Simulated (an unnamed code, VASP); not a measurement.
Co: VASP beside the unnamed code

INCAR

```
PREC = Accurate
ENCUT = 520
EDIFF = 1E-6
ISMEAR = -1
SIGMA = 0.1
LREAL = F
LASPH = T
NELM = 60
ALGO = Normal
ISIF = 2
LWAVE = F
LCHARG = F
GGA = PS
NBANDS = 16
```

The input KPOINTS:

```
regular mesh
0
Gamma
  21 21 15
```

POSCAR

```
Co
1.0
   -2.7952335717      2.4335415406      1.1781827458
    2.4335415406     -2.7952335717      1.1781827458
    2.0414042411      2.0414042411     -1.8406223632
Co
2
Direct
    0.9889355944      0.0110644056      1.0000000000
    0.7610644056      0.2389355944      0.5000000000
```

Input for the unnamed code:

```yaml
crystal:
  lattice:
    - [-2.7952335717, 2.4335415406, 1.1781827458]
    - [2.4335415406, -2.7952335717, 1.1781827458]
    - [2.0414042411, 2.0414042411, -1.8406223632]
  atoms:
    - { symbol: Co, position: [0.9889355944, 0.0110644056, 1.0] }
    - { symbol: Co, position: [0.7610644056, 0.2389355944, 0.5] }
hamiltonian:
  xc: pbesol
  pseudopotentials:
    kind: paw
    paw:
      Co: "pseudopotentials/Co.paw"
basis:
  ecutwfc: 420
  fft_grid_basis: typed
kpoints:
  mp_grid: { grid: [21, 21, 15], shift: [0, 0, 0] }
magnetization:
  spin_polarized: false
scf:
  occupations: { method: fermi_dirac, width: 0.1 }
  lower_state_search: "off"
output:
  stress: true
```

Alike in both runs: task single point; functional PBEsol; k mesh 21 × 21 × 15; occupations fermi-dirac, width 0.1 eV; no spin polarisation.

|  | VASP | unnamed code |
| --- | --- | --- |
| version | VASP 6.6.1 | unnamed code |
| potentials or method | VASP PAW PBE potentials, release 64 (Co) | plane waves (420 eV) with PAW, scalar-relativistic |
| plane-wave cutoff (eV) | 520 | 420 |
| valence electrons in the cell | 18 | 34 |

VASP gave:

* pressure (GPa): -10.0
* traceless stress, the component that is largest in VASP (GPa): 0.66

Problem. What did the unnamed code give for the same quantities?

Solution. Pressure (GPa): -9.3; traceless stress, the component that is largest in VASP (GPa): 0.73.

VASP's potentials were made for PBE, not for PBEsol, and the unnamed code warns of the same on its side. VASP's potentials hold 18 valence electrons a cell and the unnamed code's 34, so a difference there can come from the potentials and not from the codes. The unnamed code's warnings: near symmetry operations not taken.

Run times:

|  | VASP | unnamed code |
| --- | --- | --- |
| wall time | not given | 32 s |
| run on | 1 core | 2 threads |
| processor | virtual AMD Turin | Arm Neoverse V1 |
| launch command | `mpirun -np 1 vasp_std > vasp.out` | not recorded |

Each run was timed once on a host shared with other jobs, which can slow it. A run may also have computed things that aren't shown. The unnamed code was a development build.
